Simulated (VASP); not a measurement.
The system is Ni5C2, a slab with vacuum.

```
Ni C
1.0
     2.49200    0.00000    0.00000
    -1.24600    2.15814    0.00000
     0.00000    0.00000   24.33600
Ni C
5 2
Direct
  0.00000 0.00000 0.26709
  0.33333 0.66667 0.35067
  0.66667 0.33333 0.43425
  0.00000 0.00000 0.51783
  0.33333 0.66667 0.60141
  0.33333 0.66667 0.73291
  0.66667 0.33333 0.73291
```

Base run:

| Item | Value |
| --- | --- |
| Program | VASP 6.6.1 |
| Functional | rev-vdW-DF2 |
| Potentials or basis | VASP PAW PBE potentials, release 64 (Ni, C) |
| Cutoff | 520 eV |
| k mesh | 12 × 12 × 1 |
| Occupations | fermi-dirac, width 0.05 eV |
| Spin | collinear spin, ferromagnetic start |
| Starting moments | [1.0, 1.0, 1.0, 1.0, 1.0, 0.0, 0.0] μB |

Its results: net moment 3.31 μB per cell; site moments Ni +0.67, +0.69, +0.66 (each value once); C -0.00, +0.01 μB; largest force 0.304 eV/Å.

Q: The run is repeated on the same cell with these changes: functional from rev-vdW-DF2 to vdW-DF2. What comes out?

A: Net moment 3.16 μB per cell; site moments Ni +0.64, +0.65, +0.63 (each value once); C -0.00, +0.01 μB; largest force 0.333 eV/Å.

Caveats: the PAW data sets were made with another functional, which shifts forces and pressure a little.

Wall time of the runs with 7 atoms in the input: rev-vdW-DF2 single point, 11 min; vdW-DF2 single point, 11 min. They ran on one MPI rank of Intel Xeon 6975P-C (Granite Rapids). Launch command: `mpirun -np 1 vasp_std > vasp.out`. Each time covers all that its run computed. The hosts were shared with other jobs, which can slow a run.
